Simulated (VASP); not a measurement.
W, 1 atom in the cell. It takes space group Im-3m (No. 229, cubic). Conventional cell: a = 3.165 Å, b = 3.165 Å, c = 3.165 Å, α = 90.00°, β = 90.00°, γ = 90.00°. Within 3.6 Å of W (site symmetry m-3m) lie 14 W at 2.74 to 3.16 Å. 

```yaml
Program: VASP 6.6.1
Task: single point
Functional: PBE
Potentials_or_basis: VASP PAW PBE potentials, release 64 (W_sv)
Cutoff: 500 eV
k_mesh: 14 × 14 × 14
Occupations: gaussian, width 0.1 eV
Spin: no spin polarisation
Dipole_correction: no
Further_INCAR_settings: ALGO = Normal; EDIFF = 1e-06; NBANDS = 13
```

Potentials or basis: VASP PAW PBE potentials, release 64 (W_sv).

Launch:

```sh
$ cat potpaw_PBE.64/W_sv/POTCAR > POTCAR
$ mpirun -np 1 vasp_std > vasp.out
```

Hardware: 1 thread of Intel Xeon 8481C (shared host).

Q: Estimate the wall time of this run.

A: Wall time 11 s on 1 thread of Intel Xeon 8481C (shared host), peak memory 0.14 GiB. Counts: scf iterations 11, k points 104.
